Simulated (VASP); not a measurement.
# RaBr2 (P-3m1) in VASP: a series of runs

The runs below take RaBr2 through single point, with PBE.

Program: VASP 6.6.1. These are calculated values, not measurements. Logs are shortened: lines on timing, memory, paths and dates and some standing lists are left out, and cuts for length are marked.

## 1. The cell of the first run

Symmetry: P-3m1, No. 164, trigonal system. The conventional cell has a = 5.030 Å, b = 5.030 Å, c = 8.114 Å, α = 90.00°, β = 90.00°, γ = 120.00°. Within 4.7 Å of Ra (site symmetry -3m) lie 6 Br at 3.55 Å. Within 4.7 Å of Br (site symmetry 3m) lie 3 Ra at 3.55 Å.

## 2. Single point, PBE

Input file INCAR:

```
SYSTEM = RaBr2
PREC     = Accurate       ! precision mode
ENCUT    = 520            ! plane-wave cutoff, eV
EDIFF    = 1E-6           ! SCF threshold, eV
ISMEAR   = 0              ! smearing method
SIGMA    = 0.05           ! smearing width, eV
LREAL    = .FALSE.        ! projectors in reciprocal space
LASPH    = .TRUE.         ! aspherical terms in the spheres
NELM     = 100            ! most SCF steps
ALGO     = Normal         ! electronic algorithm
ISIF     = 2              ! what is computed and relaxed
LWAVE    = .FALSE.        ! write WAVECAR
LCHARG   = .FALSE.        ! write CHGCAR
GGA      = PE             ! functional
NBANDS   = 19             ! bands
```

Input file KPOINTS:

```
Automatic mesh
0
G
  6 6 4
  0 0 0
```

Input file POSCAR:

```
RaBr2
1.0
    5.0298706133      0.0000000000      0.0000000000
   -2.5149353067      4.3559957289      0.0000000000
    0.0000000000      0.0000000000      8.1142252347
Ra Br
1 2
Direct
    0.0000000000      0.0000000000      0.0000000000
    0.3333333333      0.6666666667      0.2520000000
    0.6666666667      0.3333333333      0.7480000000
```

Potentials or basis: VASP PAW PBE potentials, release 64 (Ra_sv, Br).

The run is started by

```console
$ cat potpaw_PBE.64/Ra_sv/POTCAR potpaw_PBE.64/Br/POTCAR > POTCAR
$ mpirun -np 1 vasp_std > vasp.out
```

OUTCAR:

```text
SYSTEM = RaBr2
   PREC = Accurate
   ENCUT = 520
   EDIFF = 1E-6
   ISMEAR = 0
   LREAL = .FALSE.
   LASPH = .TRUE.
   NELM = 100
   ISIF = 2
   GGA = PE

 ion  position               nearest neighbor table
   1  0.000  0.000  0.000-
   2  0.333  0.667  0.252-
   3  0.667  0.333  0.748-

  LATTYP: Found a hexagonal cell.
 ALAT       =     5.0298706133
 C/A-ratio  =     1.6132075472

  Lattice vectors:

 A1 = (   5.0298706133,   0.0000000000,   0.0000000000)
 A2 = (  -2.5149353067,   4.3559957289,   0.0000000000)
 A3 = (   0.0000000000,   0.0000000000,   8.1142252347)

Analysis of symmetry for initial positions (statically):
=====================================================================
 Subroutine PRICEL returns:
 Original cell was already a primitive cell.

 Routine SETGRP: Setting up the symmetry group for a
 hexagonal supercell.

 Subroutine GETGRP returns: Found 12 space group operations
 (whereof 12 operations were pure point group operations)
 out of a pool of 24 trial point group operations.

The static configuration has the point symmetry D_3d.

Analysis of symmetry for dynamics (positions and initial velocities):
=====================================================================
 Subroutine PRICEL returns:
 Original cell was already a primitive cell.

 Routine SETGRP: Setting up the symmetry group for a
 hexagonal supercell.

 Subroutine GETGRP returns: Found 12 space group operations
 (whereof 12 operations were pure point group operations)
 out of a pool of 24 trial point group operations.

The dynamic configuration has the point symmetry D_3d.

 Subroutine INISYM returns: Found 12 space group operations
 (whereof 12 operations are pure point group operations),
 and found     1 'primitive' translations

----------------------------------------------------------------------------------------

                                     Primitive cell

  volume of cell :     177.7834

  direct lattice vectors                    reciprocal lattice vectors
     5.029870613  0.000000000  0.000000000     0.198812271  0.114784318  0.000000000
    -2.514935307  4.355995729  0.000000000     0.000000000  0.229568636  0.000000000
     0.000000000  0.000000000  8.114225235     0.000000000  0.000000000  0.123240355

  length of vectors
     5.029870613  5.029870613  8.114225235     0.229568636  0.229568636  0.123240355

  position of ions in fractional coordinates (direct lattice)
     0.000000000  0.000000000  0.000000000
     0.333333333  0.666666667  0.252000000
     0.666666667  0.333333333  0.748000000

  ion indices of the primitive-cell ions
   primitive index   ion index
                 1           1
                 2           2
                 3           3

----------------------------------------------------------------------------------------

 KPOINTS: Automatic mesh

Automatic generation of k-mesh.
 Grid dimensions read from file:
 generate k-points for:    6    6    4

 Generating k-lattice:

  Cartesian coordinates                     Fractional coordinates (reciprocal lattice)
     0.033135379  0.019130720  0.000000000     0.166666667  0.000000000  0.000000000
     0.000000000  0.038261439  0.000000000     0.000000000  0.166666667  0.000000000
     0.000000000  0.000000000  0.030810089     0.000000000  0.000000000  0.250000000

  Length of vectors
     0.038261439  0.038261439  0.030810089

  Shift w.r.t. Gamma in fractional coordinates (k-lattice)
     0.000000000  0.000000000  0.000000000

 Subroutine IBZKPT returns following result:
 ===========================================

 Found     24 irreducible k-points:

 Following reciprocal coordinates:
            Coordinates               Weight
  0.000000  0.000000  0.000000      1.000000
  0.166667  0.000000  0.000000      6.000000
  0.333333 -0.000000  0.000000      6.000000
  0.500000  0.000000  0.000000      3.000000
  0.166667  0.166667  0.000000      6.000000
  0.333333  0.166667  0.000000     12.000000
[... 16 lines left out ...]
  0.333333  0.166667  0.500000     12.000000
  0.333333  0.333333  0.500000      2.000000
   k-points           NKPTS =     24   k-points in BZ     NKDIM =     24   number of bands    NBANDS=     19
   number of dos      NEDOS =    301   number of ions     NIONS =      3
   total plane-waves  NPLWV =  96000
   dimension x,y,z NGX =    40 NGY =   40 NGZ =   60
   dimension x,y,z NGXF=    80 NGYF=   80 NGZF=  120
   ions per type =               1   2
   NGX,Y,Z   is equivalent  to a cutoff of  13.22, 13.22, 12.29 a.u.
   NGXF,Y,Z  is equivalent  to a cutoff of  26.44, 26.44, 24.59 a.u.
 SYSTEM =  RaBr2
   PREC   = accura    normal or accurate (medium, high low for compatibility)
   ISTART =      0    job   : 0-new  1-cont  2-samecut
   ICHARG =      2    charge: 1-file 2-atom 10-const
   ISPIN  =      1    spin polarized calculation?
   LNONCOLLINEAR =      F non collinear calculations
   LSORBIT =      F    spin-orbit coupling
   LASPH  =      T    aspherical Exc in radial PAW
   ENCUT  =  520.0 eV  38.22 Ry    6.18 a.u.   9.35  9.35 15.09*2*pi/ulx,y,z
   NELM   =    100;   NELMIN=  2; NELMDL= -5     # of ELM steps
   EDIFF  = 0.1E-05   stopping-criterion for ELM
   LREAL  =      F    real-space projection
   EDIFFG = 0.1E-04   stopping-criterion for IOM
   NSW    =      0    number of steps for IOM
   IBRION =     -1    ionic relax: 0-MD 1-quasi-New 2-CG
   NFREE  =      0    steps in history (QN), initial steepest desc. (CG)
   ISIF   =      2    stress and relaxation
   ISYM   =      2    0-nonsym 1-usesym 2-fastsym
   POTIM  = 0.5000    time-step for ionic-motion
   TEBEG  =    0.0;   TEEND  =   0.0 temperature during run
   PSTRESS=    0.0 pullay stress
   NELECT =      24.0000    total number of electrons
   NUPDOWN=      -1.0000    fix difference up-down
   EMIN   =  10.00;   EMAX   =-10.00  energy-range for DOS
   EFERMI =   0.00;   METHOD = LEGACY
   ISMEAR =     0;   SIGMA  =   0.05  broadening in eV -4-tet -1-fermi 0-gaus
   EFERMI_NEDOS =   21; number of points for ismear=-14 and -15
   IALGO  =     38    algorithm
   IMIX   =      4    mixing-type and parameters
     AMIX     =   0.40;   BMIX     =  1.00
     AMIX_MAG =   1.60;   BMIX_MAG =  1.00
  volume/ion in A,a.u.               =      59.26       399.91
  Fermi-wavevector in a.u.,A,eV,Ry     =   0.839811  1.587012  9.595947  0.705282
  Thomas-Fermi vector in A             =   1.954090
   LORBIT       =      0    0 simple, 1 ext, 2 COOP (PROOUT), +10 PAW based schemes
   GGA     = PE    functional components
   LHFCALC =     F    Hartree Fock is set to
   AEXX    =    0.0000 exact exchange contribution
   IVDW    =     0    specifies the selected vdW correction
   LEPSILON=     F    determine dielectric tensor
   LRPA    =     F    only Hartree local field effects (RPA)
 non-spin polarized calculation
 Gauss-broadening in eV      SIGMA  =   0.05
  energy-cutoff  :      520.00
  volume of cell :      177.78
 maximum number of plane-waves:      4830
 NGX is ok and might be reduce to    40
   NGX = 19   NGY = 19   NGZ = 31

 number of electron      23.9999999 magnetization

 Free energy of the ion-electron system (eV)
  ---------------------------------------------------
  ext. energy  EPLUGINS =         0.00000000
  ---------------------------------------------------
  free energy    TOTEN  =       -10.54622964 eV

  energy without entropy =      -10.54622964  energy(sigma->0) =      -10.54622964

 E-fermi :  -2.0903     XC(G=0):  -6.2551

 val. band max:       -2.3293456617   @ k =   0.0000   0.0000   0.0000
 cond. band min:       1.5574084703   @ k =   0.0000   0.0000   0.0000
 fundamental gap:      3.8867541320
 Fermi energy:        -2.0902787986

 k-point     1 :       0.0000    0.0000    0.0000
  band No.  band energies     occupation
      1     -30.4604      2.00000
      2     -14.5092      2.00000
      3     -14.4498      2.00000
      4     -12.0685      2.00000
      5     -12.0685      2.00000
      6     -11.9318      2.00000
[... 11 lines left out ...]
     18       4.5106      0.00000
     19       4.5106      0.00000

 k-point     2 :       0.1667    0.0000    0.0000
  band No.  band energies     occupation
      1     -30.4591      2.00000
      2     -14.4887      2.00000
      3     -14.4648      2.00000
      4     -12.0817      2.00000
      5     -12.0779      2.00000
      6     -11.9637      2.00000
[... 11 lines left out ...]
     18       4.6507      0.00000
     19       5.3923      0.00000

 k-point     3 :       0.3333   -0.0000    0.0000
  band No.  band energies     occupation
      1     -30.4565      2.00000
      2     -14.5061      2.00000
      3     -14.4342      2.00000
      4     -12.1148      2.00000
      5     -12.1078      2.00000
      6     -12.0100      2.00000
[... 11 lines left out ...]
     18       4.9706      0.00000
     19       5.6089      0.00000

 k-point     4 :       0.5000    0.0000    0.0000
  band No.  band energies     occupation
      1     -30.4553      2.00000
      2     -14.5235      2.00000
      3     -14.4091      2.00000
      4     -12.1444      2.00000
      5     -12.1207      2.00000
      6     -12.0225      2.00000
[... 11 lines left out ...]
     18       5.2225      0.00000
     19       5.2227      0.00000

 k-point     5 :       0.1667    0.1667    0.0000
  band No.  band energies     occupation
      1     -30.4572      2.00000
      2     -14.4856      2.00000
      3     -14.4586      2.00000
      4     -12.1102      2.00000
      5     -12.0875      2.00000
      6     -12.0074      2.00000
[... 11 lines left out ...]
     18       4.8465      0.00000
     19       5.9908      0.00000

 k-point     6 :       0.3333    0.1667    0.0000
  band No.  band energies     occupation
      1     -30.4553      2.00000
      2     -14.5023      2.00000
      3     -14.4317      2.00000
      4     -12.1325      2.00000
      5     -12.1109      2.00000
      6     -12.0435      2.00000
[... 11 lines left out ...]
     18       5.0529      0.00000
     19       5.5883      0.00000

 k-point     7 :       0.3333    0.3333    0.0000
  band No.  band energies     occupation
      1     -30.4546      2.00000
      2     -14.4658      2.00000
      3     -14.4658      2.00000
      4     -12.1132      2.00000
      5     -12.1132      2.00000
      6     -12.0872      2.00000
[... 11 lines left out ...]
     18       4.7115      0.00000
     19       7.0105      0.00000

 k-point     8 :       0.0000    0.0000    0.2500
  band No.  band energies     occupation
      1     -30.4604      2.00000
      2     -14.5177      2.00000
      3     -14.4410      2.00000
      4     -12.0685      2.00000
      5     -12.0685      2.00000
      6     -11.9323      2.00000
[... 256 lines left out ...]
 k-point    20 :       0.3333   -0.0000    0.5000
  band No.  band energies     occupation
      1     -30.4565      2.00000
      2     -14.5005      2.00000
      3     -14.4402      2.00000
      4     -12.1145      2.00000
      5     -12.1077      2.00000
      6     -12.0098      2.00000
[... 11 lines left out ...]
     18       4.9596      0.00000
     19       5.5718      0.00000

 k-point    21 :       0.5000    0.0000    0.5000
  band No.  band energies     occupation
      1     -30.4553      2.00000
      2     -14.5187      2.00000
      3     -14.4143      2.00000
      4     -12.1448      2.00000
      5     -12.1206      2.00000
      6     -12.0218      2.00000
[... 11 lines left out ...]
     18       5.1443      0.00000
     19       5.4326      0.00000

 k-point    22 :       0.1667    0.1667    0.5000
  band No.  band energies     occupation
      1     -30.4572      2.00000
      2     -14.4754      2.00000
      3     -14.4691      2.00000
      4     -12.1102      2.00000
      5     -12.0868      2.00000
      6     -12.0077      2.00000
[... 11 lines left out ...]
     18       4.8659      0.00000
     19       5.7634      0.00000

 k-point    23 :       0.3333    0.1667    0.5000
  band No.  band energies     occupation
      1     -30.4552      2.00000
      2     -14.4978      2.00000
      3     -14.4363      2.00000
      4     -12.1327      2.00000
      5     -12.1110      2.00000
      6     -12.0434      2.00000
[... 11 lines left out ...]
     18       5.1108      0.00000
     19       5.5460      0.00000

 k-point    24 :       0.3333    0.3333    0.5000
  band No.  band energies     occupation
      1     -30.4546      2.00000
      2     -14.4657      2.00000
      3     -14.4657      2.00000
      4     -12.1136      2.00000
      5     -12.1136      2.00000
      6     -12.0875      2.00000
[... 11 lines left out ...]
     18       4.9147      0.00000
     19       5.6930      0.00000

------------------------ aborting loop because EDIFF is reached ----------------------------------------

  FORCE on cell =-STRESS in cart. coord.  units (eV):
  Direction    XX          YY          ZZ          XY          YZ          ZX
  --------------------------------------------------------------------------------------
  -------------------------------------------------------------------------------------
  Total       -1.6994710     -1.6994710     -3.8043372      0.0000000      0.0000000      0.0000000
  in kB      -15.3155647    -15.3155647    -34.2845350      0.0000000      0.0000000      0.0000000
  external PRESSURE =     -21.6385548 kB  Pullay stress =       0.0000000 kB

 VOLUME and BASIS-vectors are now :
 -----------------------------------------------------------------------------
  energy-cutoff  :      520.00
  volume of cell :      177.78
      direct lattice vectors                 reciprocal lattice vectors
     5.029870613  0.000000000  0.000000000     0.198812271  0.114784318  0.000000000
    -2.514935307  4.355995729  0.000000000     0.000000000  0.229568636  0.000000000
     0.000000000  0.000000000  8.114225235     0.000000000  0.000000000  0.123240355

 POSITION                                       TOTAL-FORCE (eV/Angst)
 -----------------------------------------------------------------------------------
      0.00000      0.00000      0.00000        -0.000000      0.000000      0.000000
     -0.00000      2.90400      2.04478        -0.000000      0.000000     -0.912929
      2.51494      1.45200      6.06944         0.000000     -0.000000      0.912929
 -----------------------------------------------------------------------------------
    total drift:                               -0.000000      0.000000      0.000000

  FREE ENERGIE OF THE ION-ELECTRON SYSTEM (eV)
  ---------------------------------------------------
  free  energy   TOTEN  =       -10.5462296414 eV

  energy  without entropy=      -10.5462296414  energy(sigma->0) =      -10.54622964
```

It took 56 s on 1 thread of AMD EPYC 9R45 (Zen 5), shared host; peak memory 0.32 GiB.

What came out:

- Free energy: -10.5462 eV
- Pressure: -2.2 GPa
- Largest force: 0.913 eV/Å
- Band gap on the k mesh: 3.89 eV

Forces in eV/Å, atoms in the order of the input:
```
Ra   0.000  0.000  0.000
Br   0.000  0.000 -0.913
Br   0.000  0.000  0.913
```

Stress tensor (GPa, compression positive):
```
-1.53  0.00  0.00
 0.00 -1.53  0.00
 0.00  0.00 -3.43
```

Caveat: spin-orbit coupling is left out, which moves the levels of the heavy elements; this functional lacks dispersion, which binds layers or chains, so the pressure and a relaxed spacing across them are unreliable. A k mesh can miss the band edges.

[end of part 1 of 2]
